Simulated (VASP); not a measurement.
# AlNi (Cm) in VASP: a series of runs

The runs below take AlNi through single point, with PBEsol.

All numbers are computed with VASP 6.6.1; they aren't measurements. Logs are shortened: lines on timing, memory, paths and dates and some standing lists are left out, and cuts for length are marked.

### Step 1. The cell of the first run

Symmetry: Cm, No. 8, monoclinic system. The conventional cell has a = 4.047 Å, b = 4.047 Å, c = 9.340 Å, α = 90.00°, β = 96.22°, γ = 90.00°. Within 3.2 Å of Al (site symmetry m) lie 7 Ni at 2.36 to 3.11 Å and 5 Al at 2.86 Å. Within 3.3 Å of Al (site symmetry m) lie 8 Ni at 2.48 Å and 6 Al at 2.86 Å. Al (site symmetry m) has 8 Ni at 2.48 Å and 5 Al at 2.86 Å within 3.3 Å. Ni (site symmetry m) has 7 Al at 2.36 to 3.11 Å and 5 Ni at 2.86 Å within 3.2 Å. Ni (site symmetry m) has 8 Al at 2.48 Å and 5 Ni at 2.86 Å within 3.3 Å. Ni (site symmetry m) has 8 Al at 2.48 Å and 6 Ni at 2.86 Å within 3.3 Å.

### Step 2. Single point, PBEsol (the part above a cut slid along it)

INCAR

```
SYSTEM = AlNi
PREC = Accurate
ENCUT = 520
EDIFF = 1E-6
ISMEAR = 0
SIGMA = 0.15
LREAL = .False.
LASPH = .True.
NELM = 80
ALGO = Fast
ISIF = 2
LWAVE = .False.
LCHARG = .False.
GGA = PS
NBANDS = 28
```

KPOINTS

```
regular mesh
0
Gamma
  15 15 5
  0 0 0
```

POSCAR

```
AlNi
1.0
    0.0000000000     -2.8618233747      0.0000000000
    0.0000000000      0.0000000000     -2.8618233747
    9.2854701242     -0.7154558437     -0.7154558437
Al Ni
3 3
Direct
    0.9807372208     -0.0192627792      0.0770511169
    0.9036861039     -0.0963138961      0.3852555843
    0.8266349871     -0.1733650129      0.6934600518
    0.2881094286      0.2881094286      0.8475622855
    0.4422116624      0.4422116624      0.2311533506
    0.3651605455      0.3651605455      0.5393578181
```

Potentials or basis: VASP PAW PBE potentials, release 64 (Al, Ni).

The run is started by

```
$ cat potpaw_PBE.64/Al/POTCAR potpaw_PBE.64/Ni/POTCAR > POTCAR
$ mpirun -np 1 vasp_std > vasp.out
```

OUTCAR:

```text
SYSTEM = AlNi
   PREC = Accurate
   ENCUT = 520
   EDIFF = 1E-6
   ISMEAR = 0
   LREAL = .False.
   LASPH = .True.
   NELM = 80
   ISIF = 2
   GGA = PS

 ion  position               nearest neighbor table
   1  0.981  0.981  0.077-   4 2.36   5 2.48   5 2.48   5 2.48   5 2.48   2 2.86   4 3.11   4 3.11

   2  0.904  0.904  0.385-   5 2.48   5 2.48   5 2.48   5 2.48   6 2.48   6 2.48   6 2.48   6 2.48
                             1 2.86   3 2.86
   3  0.827  0.827  0.693-   4 2.48   6 2.48   4 2.48   4 2.48   6 2.48   6 2.48   6 2.48   4 2.48
                             2 2.86
   4  0.288  0.288  0.848-   1 2.36   3 2.48   3 2.48   3 2.48   3 2.48   6 2.86   1 3.11   1 3.11

   5  0.442  0.442  0.231-   2 2.48   1 2.48   2 2.48   2 2.48   1 2.48   1 2.48   1 2.48   2 2.48
                             6 2.86
   6  0.365  0.365  0.539-   3 2.48   3 2.48   3 2.48   3 2.48   2 2.48   2 2.48   2 2.48   2 2.48
                             4 2.86   5 2.86

  LATTYP: Found a base centered monoclinic cell.
 ALAT       =     4.0472294296
 B/A-ratio  =     1.0000000000
 C/A-ratio  =     2.3078588162
 COS(beta)  =    -0.1083255173

  Lattice vectors:

 A1 = (   0.0000000000,   2.8618233747,   0.0000000000)
 A2 = (   0.0000000000,   0.0000000000,   2.8618233747)
 A3 = (   9.2854701242,  -0.7154558437,  -0.7154558437)

Analysis of symmetry for initial positions (statically):
=====================================================================
 Subroutine PRICEL returns:
 Original cell was already a primitive cell.

 Routine SETGRP: Setting up the symmetry group for a
 base centered monoclinic supercell.

 Subroutine GETGRP returns: Found  2 space group operations
 (whereof  2 operations were pure point group operations)
 out of a pool of  4 trial point group operations.

The static configuration has the point symmetry C_1h.

Analysis of symmetry for dynamics (positions and initial velocities):
=====================================================================
 Subroutine PRICEL returns:
 Original cell was already a primitive cell.

 Routine SETGRP: Setting up the symmetry group for a
 base centered monoclinic supercell.

 Subroutine GETGRP returns: Found  2 space group operations
 (whereof  2 operations were pure point group operations)
 out of a pool of  4 trial point group operations.

The dynamic configuration has the point symmetry C_1h.

 Subroutine INISYM returns: Found  2 space group operations
 (whereof  2 operations are pure point group operations),
 and found     1 'primitive' translations

[... 109 lines left out ...]
   ISYM   =      2    0-nonsym 1-usesym 2-fastsym
   POTIM  = 0.5000    time-step for ionic-motion
   TEBEG  =    0.0;   TEEND  =   0.0 temperature during run
   PSTRESS=    0.0 pullay stress
   NELECT =      39.0000    total number of electrons
   NUPDOWN=      -1.0000    fix difference up-down
   EMIN   =  10.00;   EMAX   =-10.00  energy-range for DOS
   EFERMI =   0.00;   METHOD = LEGACY
   ISMEAR =     0;   SIGMA  =   0.15  broadening in eV -4-tet -1-fermi 0-gaus
   EFERMI_NEDOS =   21; number of points for ismear=-14 and -15
   IALGO  =     68    algorithm
   IMIX   =      4    mixing-type and parameters
     AMIX     =   0.40;   BMIX     =  1.00
     AMIX_MAG =   1.60;   BMIX_MAG =  1.00
  volume/ion in A,a.u.               =      12.67        85.53
  Fermi-wavevector in a.u.,A,eV,Ry     =   1.310388  2.476274 23.362785  1.717116
  Thomas-Fermi vector in A             =   2.440922
   LORBIT       =      0    0 simple, 1 ext, 2 COOP (PROOUT), +10 PAW based schemes
   GGA     = PS    functional components
   LHFCALC =     F    Hartree Fock is set to
   AEXX    =    0.0000 exact exchange contribution
   IVDW    =     0    specifies the selected vdW correction
   LEPSILON=     F    determine dielectric tensor
   LRPA    =     F    only Hartree local field effects (RPA)
 non-spin polarized calculation
 RMM-DIIS sequential band-by-band and
 Gauss-broadening in eV      SIGMA  =   0.15
  energy-cutoff  :      520.00
  volume of cell :       76.05
 maximum number of plane-waves:      2072
 NGX is ok and might be reduce to    24

 number of electron      39.0000015 magnetization

 Free energy of the ion-electron system (eV)
  ---------------------------------------------------
  ext. energy  EPLUGINS =         0.00000000
  ---------------------------------------------------
  free energy    TOTEN  =       -33.83052754 eV

  energy without entropy =      -33.80275781  energy(sigma->0) =      -33.81664268

 E-fermi :   9.0753     XC(G=0): -11.8414

 val. band max:        9.0734134861   @ k =   0.4667   0.4000   0.2000
 cond. band min:       9.0791385878   @ k =  -0.3333   0.0667   0.4000
 fundamental gap:      0.0057251017
 Fermi energy:         9.0753438895

 k-point     1 :       0.0000    0.0000    0.0000
  band No.  band energies     occupation
      1      -1.8610      2.00000
      2      -0.2687      2.00000
      3       0.6490      2.00000
      4       4.2548      2.00000
      5       4.8311      2.00000
      6       5.8128      2.00000
[... 733 lines left out ...]
     27      16.1513      0.00000
     28      16.9931      0.00000

 [... further k-points ...]

------------------------ aborting loop because EDIFF is reached ----------------------------------------

  FORCE on cell =-STRESS in cart. coord.  units (eV):
  Direction    XX          YY          ZZ          XY          YZ          ZX
  --------------------------------------------------------------------------------------
  -------------------------------------------------------------------------------------
  Total       -1.6742009     -2.0334249     -2.0334249      1.1181977      0.3977905      1.1181977
  in kB      -35.2718788    -42.8399714    -42.8399714     23.5580661      8.3806068     23.5580661
  external PRESSURE =     -40.3172739 kB  Pullay stress =       0.0000000 kB

 VOLUME and BASIS-vectors are now :
 -----------------------------------------------------------------------------
  energy-cutoff  :      520.00
  volume of cell :       76.05
      direct lattice vectors                 reciprocal lattice vectors
     0.000000000 -2.861823375  0.000000000    -0.026923785 -0.349427574  0.000000000
     0.000000000  0.000000000 -2.861823375    -0.026923785  0.000000000 -0.349427574
     9.285470124 -0.715455844 -0.715455844     0.107695139  0.000000000  0.000000000

 POSITION                                       TOTAL-FORCE (eV/Angst)
 -----------------------------------------------------------------------------------
      0.71546     -2.86182     -2.86182        -0.559139      0.349747      0.349747
      3.57728     -2.86182     -2.86182         0.014412      0.018096      0.018096
      6.43910     -2.86182     -2.86182         0.644519     -0.088258     -0.088258
      7.87001     -1.43091     -1.43091        -0.145891     -0.267108     -0.267108
      2.14637     -1.43091     -1.43091         0.143059      0.007428      0.007428
      5.00819     -1.43091     -1.43091        -0.096961     -0.019905     -0.019905
 -----------------------------------------------------------------------------------
    total drift:                                0.000175     -0.000054     -0.000054

  FREE ENERGIE OF THE ION-ELECTRON SYSTEM (eV)
  ---------------------------------------------------
  free  energy   TOTEN  =       -33.8305275426 eV

  energy  without entropy=      -33.8027578084  energy(sigma->0) =      -33.81664268
```

Wall time 6 min (1 thread of Intel Xeon 6975P-C (Granite Rapids), shared host); peak memory 0.59 GiB.

What came out:

```yaml
Free_energy: -33.8305 eV
Pressure: -4.0 GPa
Largest_force: 0.747 eV/Å
Band_gap_on_the_k_mesh: zero (an odd number of electrons rules out a gap without spin polarisation)
```

Forces in eV/Å, atoms in the order of the input:
```
Al  -0.559  0.350  0.350
Al   0.014  0.018  0.018
Al   0.645 -0.088 -0.088
Ni  -0.146 -0.267 -0.267
Ni   0.143  0.007  0.007
Ni  -0.097 -0.020 -0.020
```

Stress tensor (GPa, compression positive):
```
-3.53  2.36  2.36
 2.36 -4.28  0.84
 2.36  0.84 -4.28
```

Levels at points of the mesh, in eV from the Fermi level:
| k point | band 15 | band 16 | band 17 | band 18 | band 19 | band 20 | band 21 | band 22 | band 23 | band 24 |
| --- | --- | --- | --- | --- | --- | --- | --- | --- | --- | --- |
| (0.00, 0.00, 0.00) | -1.56 | -1.56 | -1.34 | -1.14 | -0.89 | -0.23 | 4.11 | 6.06 | 6.07 | 6.93 |

Caveat: the cell differs from its parent crystal (the part above a cut slid along it); the cell stands under tension; the PAW data sets were made with another functional, which shifts forces and pressure a little. Spin polarisation is off, so any magnetic state and its effect on volume and gap are missing.

### Step 3. Single point, PBEsol (the part above a cut slid along it)

INCAR

```
PREC = Accurate ; ENCUT = 520
EDIFF = 1E-6 ; ISMEAR = 0
SIGMA = 0.15 ; LREAL = F
LASPH = T ; NELM = 60
ALGO = Fast ; ISIF = 2
LWAVE = F ; LCHARG = F
GGA = PS ; NBANDS = 28
```

KPOINTS

```
Automatic mesh
0
Gamma
  15 15 5
```

POSCAR

```
AlNi
1.0
    0.0000000000     -2.8618233747      0.0000000000
    0.0000000000      0.0000000000     -2.8618233747
    9.7854701242     -0.4769705624     -0.4769705624
Al Ni
3 3
Direct
    0.9878143166     -0.0121856834      0.0731141003
    0.9390715831     -0.0609284169      0.3655705013
    0.8903288496     -0.1096711504      0.6580269023
    0.3659574829      0.3659574829      0.8042551028
    0.4634429499      0.4634429499      0.2193423008
    0.4147002164      0.4147002164      0.5117987018
```

Potentials or basis: VASP PAW PBE potentials, release 64 (Al, Ni).

The run is started by

```
$ cat potpaw_PBE.64/Al/POTCAR potpaw_PBE.64/Ni/POTCAR > POTCAR
$ mpirun -np 1 vasp_std > vasp.out
```

Run time: 7 min. Hardware: 1 thread of Intel Xeon 6975P-C (Granite Rapids), shared host; peak memory 0.62 GiB.

The run converged. Its results:

```yaml
Free_energy: -33.3522 eV
Pressure: -6.7 GPa
Largest_force: 1.123 eV/Å
Band_gap_on_the_k_mesh: zero (an odd number of electrons rules out a gap without spin polarisation)
```

Forces on the atoms (eV/Å):
```
Al  -1.123 -0.009 -0.009
Al   0.081  0.007  0.007
Al   0.792 -0.034 -0.034
Ni   0.533  0.052  0.052
Ni  -0.145 -0.009 -0.009
Ni  -0.138 -0.008 -0.008
```

Stress tensor (GPa, compression positive):
```
-8.57  0.19  0.19
 0.19 -5.70  0.10
 0.19  0.10 -5.70
```

Levels at points of the mesh, in eV from the Fermi level:
```
           k point  band 15  band 16  band 17  band 18  band 19  band 20  band 21  band 22  band 23  band 24
(0.00, 0.00, 0.00)    -1.56    -1.46    -1.09    -1.08    -0.70    -0.28     3.59     5.40     6.05     6.05
```

Caveat: the cell differs from its parent crystal (the part above a cut slid along it); the cell stands under tension; the PAW data sets were made with another functional, which shifts forces and pressure a little. Spin polarisation is off, so any magnetic state and its effect on volume and gap are missing.

### Step 4. Single point, PBEsol (the part above a cut slid along it)

INCAR

```
ALGO = Fast
EDIFF = 1E-7
ENCUT = 520
GGA = PS
ISIF = 2
ISMEAR = 0
LASPH = True
LCHARG = True
LELF = True
LREAL = False
LVHAR = True
LWAVE = False
NBANDS = 28
NELM = 100
PREC = Accurate
SIGMA = 0.15
```

KPOINTS

```
k-points
0
Gamma
  15 15 5
```

POSCAR

```
AlNi
1.0
    0.0000000000     -2.8618233747      0.0000000000
    0.0000000000      0.0000000000     -2.8618233747
    8.2854701242     -0.2384852812     -0.2384852812
Al Ni
3 3
Direct
    0.9928041114     -0.0071958886      0.0863506636
    0.9640205568     -0.0359794432      0.4317533181
    0.9352370023     -0.0647629977      0.7771559726
    0.4208452250      0.4208452250      0.9498572999
    0.4784123341      0.4784123341      0.2590519909
    0.4496287796      0.4496287796      0.6044546454
```

The run is started by

```
$ cat potpaw_PBE.64/Al/POTCAR potpaw_PBE.64/Ni/POTCAR > POTCAR
$ mpirun -np 1 vasp_std > vasp.out
```

Run time: 6.1 min. Hardware: 1 thread of AMD EPYC 9R45 (Zen 5), shared host; peak memory 0.51 GiB.

Results (log left out):

```
Free energy            : -33.9665 eV
Pressure               : 11.1 GPa
Largest force          : 4.266 eV/Å
Band gap on the k mesh : zero (an odd number of electrons rules out a gap without spin polarisation)
```

Forces in eV/Å, atoms in the order of the input:
```
Al   3.154  2.031  2.031
Al   0.049  0.020  0.020
Al  -0.893 -0.047 -0.047
Ni  -2.666 -2.040 -2.040
Ni   0.409  0.059  0.059
Ni  -0.053 -0.022 -0.022
```

Stress tensor (GPa, compression positive):
```
14.42  6.29  6.29
 6.29  9.39  3.30
 6.29  3.30  9.39
```

Levels at points of the mesh, in eV from the Fermi level:
```
           k point  band 17  band 18  band 19  band 20  band 21  band 22
(0.00, 0.00, 0.00)    -1.55    -1.51    -0.12     0.35     5.30     5.36
```

Caveat: the cell differs from its parent crystal (the part above a cut slid along it); the stress differs along the axes, from 9 to 14 GPa; the PAW data sets were made with another functional, which shifts forces and pressure a little. Spin polarisation is off, so any magnetic state and its effect on volume and gap are missing.

### Step 5. Summary

```tsv
cell	further INCAR settings	gap on the mesh (eV)	pressure (GPa)	largest force (eV/Å)
a = 2.862, b = 2.862, c = 9.340 Å, angles 85.6, 85.6, 90.0°, 6 atoms	ALGO = Fast; EDIFF = 1e-06; NBANDS = 28	none	-4.0	0.75
a = 2.862, b = 2.862, c = 9.809 Å, angles 87.2, 87.2, 90.0°, 6 atoms	ALGO = Fast; EDIFF = 1e-06; NBANDS = 28	none	-6.7	1.12
a = 2.862, b = 2.862, c = 8.292 Å, angles 88.4, 88.4, 90.0°, 6 atoms	ALGO = Fast; EDIFF = 1e-07; NBANDS = 28	none	11.1	4.27
```

Alike in all rows: task single point; level PBEsol; potentials or basis VASP PAW PBE potentials, release 64 (Al, Ni); no spin polarisation; k mesh 15 × 15 × 5; cutoff (eV) 520; smearing gaussian 0.15 eV.

Caveats: the PAW data sets were made with another functional, which shifts forces and pressure a little; the cell stands under tension (at least some runs); the stress differs along the axes, from 9 to 14 GPa (at least some runs).

Total energies depend on the potentials used, so only differences within one code and one set of settings carry meaning.
